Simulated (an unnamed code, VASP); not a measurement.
# InSb: VASP beside the unnamed code

```
CELL_PARAMETERS angstrom
0.02817 3.25576 3.22759
3.25576 0.02817 3.22759
3.28392 3.28392 0.00000
ATOMIC_POSITIONS crystal
In 0.00153 0.00153 0.99847
Sb 0.24847 0.24847 0.25153
```

Alike in both runs: task single point; functional PBEsol; k mesh 10 × 10 × 10; occupations gaussian, width 0.01 eV; no spin polarisation.

|  | VASP | unnamed code |
| --- | --- | --- |
| version | VASP 6.6.1 | unnamed code |
| potentials or method | VASP PAW PBE potentials, release 64 (In_d, Sb), cutoff 500 eV | scalar-relativistic, all-electron LAPW |

```tsv
	VASP	unnamed code	unnamed code less VASP
gap on the k mesh at the Fermi level (eV)	0.02	0.02	0.000
least direct gap on the mesh (eV)	0.02	0.02	0.000
```

VASP's potentials were made for PBE, not for PBEsol. The unnamed code ran all-electron here, and VASP with PAW potentials.

Neither program's run includes spin-orbit coupling.

Cost of the runs:

|  | VASP | unnamed code |
| --- | --- | --- |
| wall time | not given | 44 s |
| run on | 1 core | 3 threads |
| processor | AMD EPYC 7R13 (Zen 3) | Intel Xeon at 2.3 GHz |
| launch command | `mpirun -np 1 vasp_std > vasp.out` | `dft run input.yaml --threads 3 --pin off --max-ram 6144MiB --backend cpu --events-out ev --progress --plain --runs-dir out` |

Each time is that of a single run on a host shared with other jobs, which can slow it. A time includes anything else that the run computed. The unnamed code was a development build. These times show the scale of the cost.
